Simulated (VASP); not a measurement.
Input of a VASP 6.6.1 run:

INCAR

```
SYSTEM = Si
PREC = Accurate ; ENCUT = 520
EDIFF = 1E-7 ; ISMEAR = 0
SIGMA = 0.03 ; LREAL = .FALSE.
LASPH = .TRUE. ; NELM = 60
ALGO = Normal ; ISIF = 2
LWAVE = .FALSE. ; LCHARG = .FALSE.
GGA = PS ; NBANDS = 16
```

File KPOINTS:

```
Automatic mesh
0
G
  12 12 12
  0 0 0
```

Contents of POSCAR:

```
Si
1.0
   -3.2343132735      3.2343132735      2.0243566779
    3.2343132735     -3.2343132735      2.0243566779
    3.2343132735      3.2343132735     -2.0243566779
Si
4
Direct
    0.1787304307      0.1787304307      0.3574608614
    0.8212695693      0.8212695693      0.6425391386
    0.1787304307      0.8212695693      0.0000000000
    0.8212695693      0.1787304307      0.0000000000
```

Potentials or basis: VASP PAW PBE potentials, release 64 (Si).

Launch:

```sh
$ cat potpaw_PBE.64/Si/POTCAR > POTCAR
$ mpirun -np 1 vasp_std > vasp.out
```

Estimate the pressure.

0.4 GPa.

What does it give for the band gap on the k mesh?

Zero (bands 8 and 9 overlap by 0.22 eV).

Predict the largest force.

1.002 eV/Å.

Stress tensor (GPa, compression positive):
```
 4.93  0.00  0.00
 0.00  4.93  0.00
 0.00  0.00 -8.64
```

Caveat: the stress differs along the axes, from -9 to 5 GPa; semilocal functionals underestimate gaps, and a narrow one can read as zero; the PAW data sets were made with another functional, which shifts forces and pressure a little.

Run time: the PBEsol single point behind this (4 atoms in its input) took 6.1 min of wall time on one MPI rank of Intel Xeon 8259CL. The host was shared with other jobs.
